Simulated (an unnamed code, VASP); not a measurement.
# One calculation of C17O, two programs

File INCAR:

```
PREC = Accurate
ENCUT = 520
EDIFF = 1E-7
ISMEAR = 0
SIGMA = 0.05
LREAL = Auto
LASPH = T
NELM = 100
ALGO = Normal
ISIF = 2
LWAVE = F
LCHARG = F
LDIPOL = T
IDIPOL = 3
DIPOL = 0.5 0.5 0.311
GGA = PE
IVDW = 12
NBANDS = 52
```

Contents of KPOINTS:

```
Automatic mesh
0
Gamma
  6 6 1
```

File POSCAR:

```
C17O
1.0
    4.9298867130      0.0000000000      0.0000000000
   -0.0081547558      4.4132984516      0.0000000000
    0.0000000000      0.0000000000     23.6650337471
C O
17 1
Direct
    0.3745684085      0.7405378974      0.1690257467
    0.8745684085      0.7405378974      0.1690257467
    0.1243974091      0.6365956441      0.1920114160
    0.6243974091      0.6365956441      0.1920114160
    0.1240513173      0.4291046681      0.2380452569
    0.6240513173      0.4291046681      0.2380452569
    0.3738803179      0.3251624149      0.2610309261
    0.8738803179      0.3251624149      0.2610309261
    0.3735338584      0.1126520408      0.3070664644
    0.8735338584      0.1126520408      0.3070664644
    0.1233638388      0.0072945126      0.3289983678
    0.6233638388      0.0072945126      0.3289983678
    0.1229920122      0.7810454900      0.3748118563
    0.6229920122      0.7810454900      0.3748118563
    0.3728273188      0.6826774530      0.3936201337
    0.8728273188      0.6826774530      0.3936201337
    0.7478273188      0.9326774530      0.5563074149
    0.7478273188      0.9326774530      0.5077125127
```

Input for the unnamed code:

```yaml
crystal:
  lattice:
    - [4.929886713, 0.0, 0.0]
    - [-0.0081547558, 4.4132984516, 0.0]
    - [0.0, 0.0, 23.6650337471]
  atoms:
    - { symbol: C, position: [0.3745684085, 0.7405378974, 0.1690257467] }
    - { symbol: C, position: [0.8745684085, 0.7405378974, 0.1690257467] }
    - { symbol: C, position: [0.1243974091, 0.6365956441, 0.192011416] }
    - { symbol: C, position: [0.6243974091, 0.6365956441, 0.192011416] }
    - { symbol: C, position: [0.1240513173, 0.4291046681, 0.2380452569] }
    - { symbol: C, position: [0.6240513173, 0.4291046681, 0.2380452569] }
    - { symbol: C, position: [0.3738803179, 0.3251624149, 0.2610309261] }
    - { symbol: C, position: [0.8738803179, 0.3251624149, 0.2610309261] }
    - { symbol: C, position: [0.3735338584, 0.1126520408, 0.3070664644] }
    - { symbol: C, position: [0.8735338584, 0.1126520408, 0.3070664644] }
    - { symbol: C, position: [0.1233638388, 0.0072945126, 0.3289983678] }
    - { symbol: C, position: [0.6233638388, 0.0072945126, 0.3289983678] }
    - { symbol: C, position: [0.1229920122, 0.78104549, 0.3748118563] }
    - { symbol: C, position: [0.6229920122, 0.78104549, 0.3748118563] }
    - { symbol: C, position: [0.3728273188, 0.682677453, 0.3936201337] }
    - { symbol: C, position: [0.8728273188, 0.682677453, 0.3936201337] }
    - { symbol: O, position: [0.7478273188, 0.932677453, 0.5077125127] }
    - { symbol: C, position: [0.7478273188, 0.932677453, 0.5563074149] }
basis:
  ecutwfc: 420
kpoints:
  mp_grid: { grid: [6, 6, 1] }
hamiltonian:
  xc: pbe
  pseudopotentials: { kind: paw, paw: { folder: soft_1 } }
  dispersion: d3bj
scf:
  occupations: { method: gaussian, width: 0.05 }
output:
  forces: true
  eigenvalues: true
efield:
  axis: 3
  dipole_correction: true
  ramp_width: 0.04
```

Alike in both runs: task single point; functional PBE; dispersion D3(BJ); k mesh 6 × 6 × 1; occupations gaussian, width 0.05 eV; no spin polarisation.

|  | VASP | unnamed code |
| --- | --- | --- |
| version | VASP 6.6.1 | unnamed code |
| potentials or method | VASP PAW PBE potentials, release 64 (C, O) | scalar-relativistic, plane waves, PAW |
| plane-wave cutoff (eV) | 520 | 420 |
| valence electrons in the cell | 74 | 74 |

VASP gave:

| Item | Value |
| --- | --- |
| gap on the k mesh at the Fermi level (eV) | none |
| rms of the force components (eV/Å) | 0.738 |

Task: Estimate the unnamed code's values.

Result: gap on the k mesh at the Fermi level (eV): none; rms of the force components (eV/Å): 0.791.

A gap of «none» marks a metal or a gap that the smearing closes.

Noted on VASP's run: the standard files for N, O and F lose accuracy on very short bonds.

How long it took:

- unnamed code: 101 s of wall time on 1 thread of an Arm Neoverse V2, started by `dft run input.yaml --threads 1 --pin off --max-ram 3072MiB --backend cpu --events-out ev --progress --plain --runs-dir out`.

Each run was timed once on a host shared with other jobs, which can slow it. A time includes anything else that the run computed. The unnamed code was a development build.
